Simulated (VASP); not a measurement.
# Pt (Im-3m) in VASP: notebook

Pt is run at these levels: PBE; tasks: electric field gradients.

All numbers are computed with VASP 6.6.1; they aren't measurements. Logs are shortened: lines on timing, memory, paths and dates and some standing lists are left out, and cuts for length are marked.

**1. The cell of the first run**

It takes space group Im-3m (No. 229, cubic). Conventional cell: a = 3.225 Å, b = 3.225 Å, c = 3.225 Å, α = 90.00°, β = 90.00°, γ = 90.00°. Within 3.7 Å of Pt (site symmetry m-3m) lie 14 Pt at 2.79 to 3.22 Å.

This isn't the form of Pt at room conditions, which is fcc.

**2. Electric field gradients, PBE (16.77 Å³/atom)**

File INCAR:

```
PREC = Accurate
ENCUT = 400
EDIFF = 1E-8
ISMEAR = -1
SIGMA = 0.05
LREAL = False
LASPH = True
NELM = 120
ALGO = Normal
ISIF = 2
LWAVE = False
LCHARG = False
GGA = PE
LEFG = True
NBANDS = 11
GGA_COMPAT = False
```

File KPOINTS:

```
Automatic mesh
0
Gamma
  15 15 15
```

File POSCAR:

```
Pt
1.0
   -1.6123403377      1.6123403377      1.6123403377
    1.6123403377     -1.6123403377      1.6123403377
    1.6123403377      1.6123403377     -1.6123403377
Pt
1
Direct
    0.0000000000      0.0000000000      0.0000000000
```

Potentials or basis: VASP PAW PBE potentials, release 64 (Pt).

Run with:

```bash
> cat potpaw_PBE.64/Pt/POTCAR > POTCAR
> mpirun -np 1 vasp_std > vasp.out
```

OUTCAR:

```text
PREC = Accurate
   ENCUT = 400
   EDIFF = 1E-8
   ISMEAR = -1
   LREAL = False
   LASPH = True
   NELM = 120
   ISIF = 2
   GGA = PE

 ion  position               nearest neighbor table
   1  0.000  0.000  0.000-

  LATTYP: Found a body centered cubic cell.
 ALAT       =     3.2246806754

  Lattice vectors:

 A1 = (  -1.6123403377,   1.6123403377,   1.6123403377)
 A2 = (   1.6123403377,  -1.6123403377,   1.6123403377)
 A3 = (   1.6123403377,   1.6123403377,  -1.6123403377)

Analysis of symmetry for initial positions (statically):
=====================================================================
 Subroutine PRICEL returns:
 Original cell was already a primitive cell.

 Routine SETGRP: Setting up the symmetry group for a
 body centered cubic supercell.

 Subroutine GETGRP returns: Found 48 space group operations
 (whereof 48 operations were pure point group operations)
 out of a pool of 48 trial point group operations.

The static configuration has the point symmetry O_h .

Analysis of symmetry for dynamics (positions and initial velocities):
=====================================================================
 Subroutine PRICEL returns:
 Original cell was already a primitive cell.

 Routine SETGRP: Setting up the symmetry group for a
 body centered cubic supercell.

 Subroutine GETGRP returns: Found 48 space group operations
 (whereof 48 operations were pure point group operations)
 out of a pool of 48 trial point group operations.

The dynamic configuration has the point symmetry O_h .

 Subroutine INISYM returns: Found 48 space group operations
 (whereof 48 operations are pure point group operations),
 and found     1 'primitive' translations

----------------------------------------------------------------------------------------

                                     Primitive cell

  volume of cell :      16.7660

  direct lattice vectors                    reciprocal lattice vectors
    -1.612340338  1.612340338  1.612340338     0.000000000  0.310108225  0.310108225
     1.612340338 -1.612340338  1.612340338     0.310108225  0.000000000  0.310108225
     1.612340338  1.612340338 -1.612340338     0.310108225  0.310108225  0.000000000

  length of vectors
     2.792655384  2.792655384  2.792655384     0.438559257  0.438559257  0.438559257

  position of ions in fractional coordinates (direct lattice)
     0.000000000  0.000000000  0.000000000

  ion indices of the primitive-cell ions
   primitive index   ion index
                 1           1

----------------------------------------------------------------------------------------

 KPOINTS: Automatic mesh

Automatic generation of k-mesh.
 Grid dimensions read from file:
 generate k-points for:   15   15   15

 Generating k-lattice:

  Cartesian coordinates                     Fractional coordinates (reciprocal lattice)
     0.000000000  0.020673882  0.020673882     0.066666667  0.000000000  0.000000000
     0.020673882  0.000000000  0.020673882     0.000000000  0.066666667  0.000000000
     0.020673882  0.020673882  0.000000000     0.000000000  0.000000000  0.066666667

  Length of vectors
     0.029237284  0.029237284  0.029237284

  Shift w.r.t. Gamma in fractional coordinates (k-lattice)
     0.000000000  0.000000000  0.000000000

 Subroutine IBZKPT returns following result:
 ===========================================

 Found    120 irreducible k-points:

 Following reciprocal coordinates:
            Coordinates               Weight
  0.000000  0.000000  0.000000      1.000000
  0.066667  0.000000  0.000000     12.000000
  0.133333  0.000000  0.000000     12.000000
  0.200000  0.000000  0.000000     12.000000
  0.266667  0.000000  0.000000     12.000000
  0.333333  0.000000  0.000000     12.000000
[... 16 lines left out ...]
  0.333333  0.200000  0.000000     48.000000
  0.400000  0.200000 -0.000000     24.000000
 [... further k-points ...]
   k-points           NKPTS =    120   k-points in BZ     NKDIM =    120   number of bands    NBANDS=     11
   number of dos      NEDOS =    301   number of ions     NIONS =      1
   total plane-waves  NPLWV =   5832
   dimension x,y,z NGX =    18 NGY =   18 NGZ =   18
   dimension x,y,z NGXF=    36 NGYF=   36 NGZF=   36
   ions per type =               1
   NGX,Y,Z   is equivalent  to a cutoff of  10.72, 10.72, 10.72 a.u.
   NGXF,Y,Z  is equivalent  to a cutoff of  21.43, 21.43, 21.43 a.u.
 SYSTEM =  unknown system
   PREC   = accura    normal or accurate (medium, high low for compatibility)
   ISTART =      0    job   : 0-new  1-cont  2-samecut
   ICHARG =      2    charge: 1-file 2-atom 10-const
   ISPIN  =      1    spin polarized calculation?
   LNONCOLLINEAR =      F non collinear calculations
   LSORBIT =      F    spin-orbit coupling
   LASPH  =      T    aspherical Exc in radial PAW
   ENCUT  =  400.0 eV  29.40 Ry    5.42 a.u.   4.55  4.55  4.55*2*pi/ulx,y,z
   NELM   =    120;   NELMIN=  2; NELMDL= -5     # of ELM steps
   EDIFF  = 0.1E-07   stopping-criterion for ELM
   LREAL  =      F    real-space projection
   EDIFFG = 0.1E-06   stopping-criterion for IOM
   NSW    =      0    number of steps for IOM
   IBRION =     -1    ionic relax: 0-MD 1-quasi-New 2-CG
   NFREE  =      0    steps in history (QN), initial steepest desc. (CG)
   ISIF   =      2    stress and relaxation
   ISYM   =      2    0-nonsym 1-usesym 2-fastsym
   POTIM  = 0.5000    time-step for ionic-motion
   TEBEG  =    0.0;   TEEND  =   0.0 temperature during run
   PSTRESS=    0.0 pullay stress
   NELECT =      10.0000    total number of electrons
   NUPDOWN=      -1.0000    fix difference up-down
   EMIN   =  10.00;   EMAX   =-10.00  energy-range for DOS
   EFERMI =   0.00;   METHOD = LEGACY
   ISMEAR =    -1;   SIGMA  =   0.05  broadening in eV -4-tet -1-fermi 0-gaus
   EFERMI_NEDOS =   21; number of points for ismear=-14 and -15
   IALGO  =     38    algorithm
   IMIX   =      4    mixing-type and parameters
     AMIX     =   0.40;   BMIX     =  1.00
     AMIX_MAG =   1.60;   BMIX_MAG =  1.00
  volume/ion in A,a.u.               =      16.77       113.14
  Fermi-wavevector in a.u.,A,eV,Ry     =   1.378049  2.604136 25.837737  1.899020
  Thomas-Fermi vector in A             =   2.503147
   LORBIT       =      0    0 simple, 1 ext, 2 COOP (PROOUT), +10 PAW based schemes
   GGA     = PE    functional components
   LHFCALC =     F    Hartree Fock is set to
   AEXX    =    0.0000 exact exchange contribution
   IVDW    =     0    specifies the selected vdW correction
   LEPSILON=     F    determine dielectric tensor
   LRPA    =     F    only Hartree local field effects (RPA)
 non-spin polarized calculation
  energy-cutoff  :      400.00
  volume of cell :       16.77
 maximum number of plane-waves:       321
   NGX =  9   NGY =  9   NGZ =  9

 number of electron      10.0000001 magnetization

 Free energy of the ion-electron system (eV)
  ---------------------------------------------------
  ext. energy  EPLUGINS =         0.00000000
  ---------------------------------------------------
  free energy    TOTEN  =        -5.97564631 eV

  energy without entropy =       -5.96906773  energy(sigma->0) =       -5.97235702

 E-fermi :   9.2040     XC(G=0): -12.8528

 val. band max:        9.1804100517   @ k =  -0.2667   0.3333   0.1333
 cond. band min:       9.2164452869   @ k =  -0.4000   0.4000   0.4000
 fundamental gap:      0.0360352352
 Fermi energy:         9.2039959804

 k-point     1 :       0.0000    0.0000    0.0000
  band No.  band energies     occupation
      1       0.2787      2.00000
      2       6.0050      2.00000
      3       6.0050      2.00000
      4       6.0050      2.00000
      5       8.2766      2.00000
      6       8.2766      2.00000
      7      26.2739      0.00000
      8      26.2739      0.00000
      9      26.2739      0.00000
     10      35.5227      0.00000
     11      35.5294      0.00000

 k-point     2 :       0.0667    0.0000    0.0000
  band No.  band energies     occupation
      1       0.4496      2.00000
      2       5.9414      2.00000
      3       6.0059      2.00000
      4       6.1372      2.00000
      5       8.1963      2.00000
      6       8.2810      2.00000
      7      26.3428      0.00000
      8      26.3661      0.00000
      9      26.5171      0.00000
     10      33.2876      0.00000
     11      33.6496      0.00000
[... 295 lines left out ...]
 k-point    24 :       0.4000    0.2000   -0.0000
  band No.  band energies     occupation
      1       3.9553      2.00000
      2       4.9998      2.00000
      3       6.7161      2.00000
      4       8.0974      2.00000
      5       8.8683      1.99758
      6      13.5628      0.00000
      7      14.5856      0.00000
      8      20.1374      0.00000
      9      24.3829      0.00000
     10      31.4817      0.00000
     11      32.1110      0.00000

 [... further k-points ...]

------------------------ aborting loop because EDIFF is reached ----------------------------------------

  FORCE on cell =-STRESS in cart. coord.  units (eV):
  Direction    XX          YY          ZZ          XY          YZ          ZX
  --------------------------------------------------------------------------------------
  -------------------------------------------------------------------------------------
  Total       -1.2717629     -1.2717629     -1.2717629      0.0000000     -0.0000000     -0.0000000
  in kB     -121.5308606   -121.5308606   -121.5308606      0.0000000     -0.0000000     -0.0000000
  external PRESSURE =    -121.5308606 kB  Pullay stress =       0.0000000 kB

 VOLUME and BASIS-vectors are now :
 -----------------------------------------------------------------------------
  energy-cutoff  :      400.00
  volume of cell :       16.77
      direct lattice vectors                 reciprocal lattice vectors
    -1.612340338  1.612340338  1.612340338     0.000000000  0.310108225  0.310108225
     1.612340338 -1.612340338  1.612340338     0.310108225  0.000000000  0.310108225
     1.612340338  1.612340338 -1.612340338     0.310108225  0.310108225  0.000000000

 POSITION                                       TOTAL-FORCE (eV/Angst)
 -----------------------------------------------------------------------------------
      0.00000      0.00000      0.00000         0.000000      0.000000      0.000000
 -----------------------------------------------------------------------------------
    total drift:                                0.000000      0.000000      0.000000

  FREE ENERGIE OF THE ION-ELECTRON SYSTEM (eV)
  ---------------------------------------------------
  free  energy   TOTEN  =        -5.9756463073 eV

  energy  without entropy=       -5.9690677295  energy(sigma->0) =       -5.97235702

 Electric field gradients (V/A^2)
---------------------------------------------------------------------
 ion       V_xx      V_yy      V_zz      V_xy      V_xz      V_yz
---------------------------------------------------------------------
   1      -0.000    -0.000    -0.000     0.000     0.000     0.000
---------------------------------------------------------------------

 Electric field gradients after diagonalization (V/A^2)
 (convention: |V_zz| > |V_xx| > |V_yy|)
----------------------------------------------------------------------
 ion       V_xx      V_yy      V_zz     asymmetry (V_yy - V_xx)/ V_zz
----------------------------------------------------------------------
   1      -0.000    -0.000     0.000       0.000
----------------------------------------------------------------------

           NMR quadrupolar parameters

 Cq : quadrupolar parameter    Cq=e*Q*V_zz/h
 eta: asymmetry parameters     (V_yy - V_xx)/ V_zz
 Q  : nuclear electric quadrupole moment in mb (millibarn)
----------------------------------------------------------------------
 ion       Cq(MHz)       eta       Q (mb)
----------------------------------------------------------------------
   1       0.000       0.000       1.000
----------------------------------------------------------------------
```

Run time: 11 s. Hardware: 1 thread of Intel Xeon 8481C, shared host; peak memory 0.13 GiB.

What came out:

| Quantity | Value |
| --- | --- |
| Free energy | -5.9756 eV |
| Pressure | -12.2 GPa |
| Band gap on the k mesh | zero (bands 5 and 6 overlap by 1.87 eV) |
| Largest electric field gradient by atom | under 0.05 V/Å² on every atom |

Caveat: the cell stands under tension; spin-orbit coupling is left out, which moves the levels of the heavy elements.

**3. Electric field gradients, PBE (15.50 Å³/atom)**

This run uses another cell than the first one, of 15.50 Å³/atom.

File INCAR:

```
PREC     = Accurate       # precision mode
ENCUT    = 400            # plane-wave cutoff, eV
EDIFF    = 1E-8           # SCF threshold, eV
ISMEAR   = -1             # smearing method
SIGMA    = 0.05           # smearing width, eV
LREAL    = False          # projectors in reciprocal space
LASPH    = True           # aspherical terms in the spheres
NELM     = 120            # most SCF steps
ALGO     = Normal         # electronic algorithm
ISIF     = 2              # what is computed and relaxed
LWAVE    = False          # write WAVECAR
LCHARG   = False          # write CHGCAR
GGA      = PE             # functional
LEFG     = True         
NBANDS   = 11             # bands
GGA_COMPAT= False
```

KPOINTS is that of step 2.

File POSCAR:

```
Pt
1.0
   -1.5707128239      1.5707128239      1.5707128239
    1.5707128239     -1.5707128239      1.5707128239
    1.5707128239      1.5707128239     -1.5707128239
Pt
1
Direct
    0.0000000000      0.0000000000      0.0000000000
```

Potentials or basis: VASP PAW PBE potentials, release 64 (Pt).

Run with:

```bash
> cat potpaw_PBE.64/Pt/POTCAR > POTCAR
> mpirun -np 1 vasp_std > vasp.out
```

OUTCAR:

```text
PREC = Accurate
   ENCUT = 400
   EDIFF = 1E-8
   ISMEAR = -1
   LREAL = False
   LASPH = True
   NELM = 120
   ISIF = 2
   GGA = PE

 ion  position               nearest neighbor table
   1  0.000  0.000  0.000-

  LATTYP: Found a body centered cubic cell.
 ALAT       =     3.1414256478

  Lattice vectors:

 A1 = (  -1.5707128239,   1.5707128239,   1.5707128239)
 A2 = (   1.5707128239,  -1.5707128239,   1.5707128239)
 A3 = (   1.5707128239,   1.5707128239,  -1.5707128239)

Analysis of symmetry for initial positions (statically):
=====================================================================
 Subroutine PRICEL returns:
 Original cell was already a primitive cell.

 Routine SETGRP: Setting up the symmetry group for a
 body centered cubic supercell.

 Subroutine GETGRP returns: Found 48 space group operations
[... 518 lines left out ...]
  external PRESSURE =      45.9299212 kB  Pullay stress =       0.0000000 kB

 VOLUME and BASIS-vectors are now :
 -----------------------------------------------------------------------------
  energy-cutoff  :      400.00
  volume of cell :       15.50
      direct lattice vectors                 reciprocal lattice vectors
    -1.570712824  1.570712824  1.570712824     0.000000000  0.318326808  0.318326808
     1.570712824 -1.570712824  1.570712824     0.318326808  0.000000000  0.318326808
     1.570712824  1.570712824 -1.570712824     0.318326808  0.318326808  0.000000000

 POSITION                                       TOTAL-FORCE (eV/Angst)
 -----------------------------------------------------------------------------------
      0.00000      0.00000      0.00000        -0.000000     -0.000000      0.000000
 -----------------------------------------------------------------------------------
    total drift:                                0.000000      0.000000      0.000000

  FREE ENERGIE OF THE ION-ELECTRON SYSTEM (eV)
  ---------------------------------------------------
  free  energy   TOTEN  =        -6.0100784720 eV

  energy  without entropy=       -6.0042049610  energy(sigma->0) =       -6.00714172

 Electric field gradients (V/A^2)
---------------------------------------------------------------------
 ion       V_xx      V_yy      V_zz      V_xy      V_xz      V_yz
---------------------------------------------------------------------
   1      -0.000     0.000    -0.000    -0.001    -0.001    -0.001
---------------------------------------------------------------------

 Electric field gradients after diagonalization (V/A^2)
 (convention: |V_zz| > |V_xx| > |V_yy|)
----------------------------------------------------------------------
 ion       V_xx      V_yy      V_zz     asymmetry (V_yy - V_xx)/ V_zz
----------------------------------------------------------------------
   1       0.001     0.001    -0.001       0.000
----------------------------------------------------------------------

           NMR quadrupolar parameters

 Cq : quadrupolar parameter    Cq=e*Q*V_zz/h
 eta: asymmetry parameters     (V_yy - V_xx)/ V_zz
 Q  : nuclear electric quadrupole moment in mb (millibarn)
----------------------------------------------------------------------
 ion       Cq(MHz)       eta       Q (mb)
----------------------------------------------------------------------
   1      -0.000       0.000       1.000
----------------------------------------------------------------------
```

OSZICAR:

```text
N       E                     dE             d eps       ncg     rms          rms(c)
DAV:   1     0.288406089991E+02    0.28841E+02   -0.45525E+03  2936   0.668E+02
DAV:   2    -0.598317300316E+01   -0.34824E+02   -0.33151E+02  3041   0.150E+02
DAV:   3    -0.637096384529E+01   -0.38779E+00   -0.38743E+00  3062   0.150E+01
DAV:   4    -0.637253929875E+01   -0.15755E-02   -0.15754E-02  3074   0.112E+00
DAV:   5    -0.637255181024E+01   -0.12511E-04   -0.12512E-04  3125   0.914E-02    0.115E+01
DAV:   6    -0.604765159529E+01    0.32490E+00   -0.73629E-01  2847   0.673E+00    0.610E+00
DAV:   7    -0.601323689779E+01    0.34415E-01   -0.12642E-01  3021   0.274E+00    0.240E+00
DAV:   8    -0.601036634020E+01    0.28706E-02   -0.69188E-03  2859   0.705E-01    0.579E-01
DAV:   9    -0.601007523260E+01    0.29111E-03   -0.41236E-04  2985   0.171E-01    0.402E-02
DAV:  10    -0.601007830452E+01   -0.30719E-05   -0.50870E-06  3279   0.175E-02    0.410E-03
DAV:  11    -0.601007841131E+01   -0.10679E-06   -0.68949E-08  3098   0.233E-03    0.785E-04
DAV:  12    -0.601007844400E+01   -0.32699E-07   -0.14978E-09  1970   0.315E-04    0.531E-04
DAV:  13    -0.601007847299E+01   -0.28982E-07   -0.95496E-10  1674   0.186E-04    0.293E-05
DAV:  14    -0.601007847199E+01    0.99874E-09   -0.15673E-11  1581   0.330E-05
   1 F= -.60100785E+01 E0= -.60071417E+01  d E =-.587351E-02
```

Wall time 9.8 s (1 thread of Intel Xeon 8481C, shared host); peak memory 0.13 GiB.

What came out:

```yaml
Free_energy: -6.0101 eV
Pressure: 4.6 GPa
Band_gap_on_the_k_mesh: zero (bands 5 and 6 overlap by 2.17 eV)
Largest_electric_field_gradient_by_atom: under 0.05 V/Å² on every atom
```

Caveat: the cell stands under pressure; spin-orbit coupling is left out, which moves the levels of the heavy elements.

(Part 1 of 2 ends here.)

The gap in the log of VASP goes by the Fermi energy; the results here count the filled bands.